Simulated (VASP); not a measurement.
# MgGaF5 in VASP: single point with PBEsol

Aim: the single point of MgGaF5 with PBEsol.

All numbers are computed with VASP 6.6.1; they aren't measurements. Logs are shortened: lines on timing, memory, paths and dates and some standing lists are left out, and cuts for length are marked.

**1. The cell of the first run**

The typed cell holds 7 atoms: a = 3.780 Å, b = 2.945 Å, c = 7.694 Å, α = 90.00°, β = 104.41°, γ = 90.00°.

**2. Single point, PBEsol**

INCAR reads:

```
SYSTEM = MgGaF5
ALGO = Normal
EDIFF = 1E-7
ENCUT = 520
GGA = PS
ISIF = 2
ISMEAR = -1
LASPH = .TRUE.
LCHARG = .FALSE.
LREAL = .FALSE.
LWAVE = .FALSE.
NBANDS = 34
NELM = 60
PREC = Accurate
SIGMA = 0.05
```

KPOINTS reads:

```
k-points
0
G
  6 6 4
  0 0 0
```

POSCAR reads:

```
MgGaF5
1.0
    3.7459510160     -0.0011428576     -0.5085702846
    0.0009604410      2.9453809581      0.0004554511
   -0.8951070644     -0.0009131596      7.6422564413
Mg Ga F
1 1 5
Direct
    0.4267701505      0.5031716336     -0.0724364996
   -0.0731933656      0.0031807916      0.4275936684
   -0.1576825956      0.5031775739      0.2620093711
    0.0113057411      0.5031808152      0.5931862525
    0.4268067064      0.0031725198      0.4275915672
    0.5999122788      0.0031702010      0.8098846914
    0.2536965538      0.0031743489      0.0452685120
```

Potentials or basis: VASP PAW PBE potentials, release 64 (Mg, Ga_d, F).

Command:

```sh
> cat potpaw_PBE.64/Mg/POTCAR potpaw_PBE.64/Ga_d/POTCAR potpaw_PBE.64/F/POTCAR > POTCAR
> mpirun -np 1 vasp_std > vasp.out
```

OUTCAR:

```text
SYSTEM = MgGaF5
   EDIFF = 1E-7
   ENCUT = 520
   GGA = PS
   ISIF = 2
   ISMEAR = -1
   LASPH = .TRUE.
   LREAL = .FALSE.
   NELM = 60
   PREC = Accurate

 ion  position               nearest neighbor table
   1  0.427  0.503  0.928-   7 1.93   7 1.93   6 1.93   6 1.93   4 2.66   3 2.66
   2  0.927  0.003  0.428-   5 1.89   5 1.89   3 1.92   3 1.92   4 1.92   4 1.92
   3  0.842  0.503  0.262-   2 1.92   2 1.92   1 2.66
   4  0.011  0.503  0.593-   2 1.92   2 1.92   1 2.66
   5  0.427  0.003  0.428-   2 1.89   2 1.89
   6  0.600  0.003  0.810-   1 1.93   1 1.93
   7  0.254  0.003  0.045-   1 1.93   1 1.93

  LATTYP: Found a simple monoclinic cell.
 ALAT       =     3.7803166606
 B/A-ratio  =     0.7791360921
 C/A-ratio  =     2.0321680782
 COS(beta)  =    -0.2427971352

  Lattice vectors:

 A1 = (   3.7459510160,  -0.0011428576,  -0.5085702846)
 A2 = (  -0.0009604410,  -2.9453809581,  -0.0004554511)
 A3 = (  -2.8508439516,   0.0020560172,  -7.1336861567)

Analysis of symmetry for initial positions (statically):
=====================================================================
 Subroutine PRICEL returns:
 Original cell was already a primitive cell.

 Routine SETGRP: Setting up the symmetry group for a
 simple monoclinic supercell.

 Subroutine GETGRP returns: Found  1 space group operations
 (whereof  1 operations were pure point group operations)
 out of a pool of  4 trial point group operations.

The static configuration has the point symmetry C_1 .

Analysis of symmetry for dynamics (positions and initial velocities):
=====================================================================
 Subroutine PRICEL returns:
 Original cell was already a primitive cell.

 Routine SETGRP: Setting up the symmetry group for a
 simple monoclinic supercell.

 Subroutine GETGRP returns: Found  1 space group operations
 (whereof  1 operations were pure point group operations)
 out of a pool of  4 trial point group operations.

The dynamic configuration has the point symmetry C_1 .

 Subroutine INISYM returns: Found  1 space group operations
 (whereof  1 operations are pure point group operations),
 and found     1 'primitive' translations

----------------------------------------------------------------------------------------

                                     Primitive cell

  volume of cell :      82.9781
[... 100 lines left out ...]
   LREAL  =      F    real-space projection
   EDIFFG = 0.1E-05   stopping-criterion for IOM
   NSW    =      0    number of steps for IOM
   IBRION =     -1    ionic relax: 0-MD 1-quasi-New 2-CG
   NFREE  =      0    steps in history (QN), initial steepest desc. (CG)
   ISIF   =      2    stress and relaxation
   ISYM   =      2    0-nonsym 1-usesym 2-fastsym
   POTIM  = 0.5000    time-step for ionic-motion
   TEBEG  =    0.0;   TEEND  =   0.0 temperature during run
   PSTRESS=    0.0 pullay stress
   NELECT =      50.0000    total number of electrons
   NUPDOWN=      -1.0000    fix difference up-down
   EMIN   =  10.00;   EMAX   =-10.00  energy-range for DOS
   EFERMI =   0.00;   METHOD = LEGACY
   ISMEAR =    -1;   SIGMA  =   0.05  broadening in eV -4-tet -1-fermi 0-gaus
   EFERMI_NEDOS =   21; number of points for ismear=-14 and -15
   IALGO  =     38    algorithm
   IMIX   =      4    mixing-type and parameters
     AMIX     =   0.40;   BMIX     =  1.00
     AMIX_MAG =   1.60;   BMIX_MAG =  1.00
  volume/ion in A,a.u.               =      11.85        79.99
  Fermi-wavevector in a.u.,A,eV,Ry     =   1.382750  2.613018 26.014297  1.911997
  Thomas-Fermi vector in A             =   2.507412
   LORBIT       =      0    0 simple, 1 ext, 2 COOP (PROOUT), +10 PAW based schemes
   GGA     = PS    functional components
   LHFCALC =     F    Hartree Fock is set to
   AEXX    =    0.0000 exact exchange contribution
   IVDW    =     0    specifies the selected vdW correction
   LEPSILON=     F    determine dielectric tensor
   LRPA    =     F    only Hartree local field effects (RPA)
 non-spin polarized calculation
  energy-cutoff  :      520.00
  volume of cell :       82.98
 maximum number of plane-waves:      2268
   NGX = 15   NGY = 11   NGZ = 29

 number of electron      49.9999990 magnetization

 Free energy of the ion-electron system (eV)
  ---------------------------------------------------
  ext. energy  EPLUGINS =         0.00000000
  ---------------------------------------------------
  free energy    TOTEN  =       -34.54537901 eV

  energy without entropy =      -34.54537901  energy(sigma->0) =      -34.54537901

 E-fermi :   0.4040     XC(G=0):  -9.9203

 val. band max:       -0.6678816826   @ k =   0.5000   0.5000   0.5000
 cond. band min:       2.8797667215   @ k =   0.0000   0.0000   0.0000
 fundamental gap:      3.5476484042
 Fermi energy:         0.4040060538

 k-point     1 :       0.0000    0.0000    0.0000
  band No.  band energies     occupation
      1     -23.6460      2.00000
      2     -22.6569      2.00000
      3     -22.4620      2.00000
      4     -20.5859      2.00000
      5     -19.9564      2.00000
      6     -13.8128      2.00000
[... 877 lines left out ...]
     33      13.9322      0.00000
     34      15.4008      0.00000

 [... further k-points ...]

------------------------ aborting loop because EDIFF is reached ----------------------------------------

  FORCE on cell =-STRESS in cart. coord.  units (eV):
  Direction    XX          YY          ZZ          XY          YZ          ZX
  --------------------------------------------------------------------------------------
  -------------------------------------------------------------------------------------
  Total       -0.0378144      0.1598309     -0.0726202     -0.0002078     -0.0003369      0.0049585
  in kB       -0.7301366      3.0860833     -1.4021810     -0.0040132     -0.0065048      0.0957412
  external PRESSURE =       0.3179219 kB  Pullay stress =       0.0000000 kB

 VOLUME and BASIS-vectors are now :
 -----------------------------------------------------------------------------
  energy-cutoff  :      520.00
  volume of cell :       82.98
      direct lattice vectors                 reciprocal lattice vectors
     3.745951016 -0.001142858 -0.508570285     0.271268493 -0.000093369  0.031772587
     0.000960441  2.945380958  0.000455451     0.000110853  0.339514611  0.000053552
    -0.895107064 -0.000913160  7.642256441     0.018052135 -0.000026447  0.132965777

 POSITION                                       TOTAL-FORCE (eV/Angst)
 -----------------------------------------------------------------------------------
      0.76887      1.48070      6.87186         0.000173     -0.000367      0.000010
      3.08903      0.00792      2.79644        -0.000698      0.000050      0.000466
      2.92124      1.48085      1.57419        -0.017415      0.000289     -0.092953
     -0.48813      1.48150      4.52776         0.017760     -0.000202      0.092960
      1.21606      0.00847      3.05070        -0.000253      0.000224     -0.000024
      1.52231      0.00791      5.88425        -0.011309     -0.000092      0.016602
      0.90982      0.00902      0.21693         0.011742      0.000099     -0.017061
 -----------------------------------------------------------------------------------
    total drift:                               -0.001220      0.002801      0.000444

  FREE ENERGIE OF THE ION-ELECTRON SYSTEM (eV)
  ---------------------------------------------------
  free  energy   TOTEN  =       -34.5453790130 eV

  energy  without entropy=      -34.5453790129  energy(sigma->0) =      -34.54537901
```

Run time: 2.5 min. Hardware: 1 thread of Intel Xeon Platinum 8488C (Sapphire Rapids), shared host; peak memory 0.31 GiB.

What came out:

* Free energy: -34.5454 eV
* Pressure: 0.0 GPa
* Largest force: 0.095 eV/Å
* Band gap on the k mesh: 3.55 eV (least direct gap 3.83 eV)

Forces in eV/Å, atoms in the order of the input:
```
Mg   0.000  0.000  0.000
Ga  -0.001  0.000  0.000
F   -0.017  0.000 -0.093
F    0.018  0.000  0.093
F    0.000  0.000  0.000
F   -0.011  0.000  0.017
F    0.012  0.000 -0.017
```

Stress tensor (GPa, compression positive):
```
-0.07  0.00  0.01
 0.00  0.31  0.00
 0.01  0.00 -0.14
```

Caveat: the PAW data sets were made with another functional, which shifts forces and pressure a little.
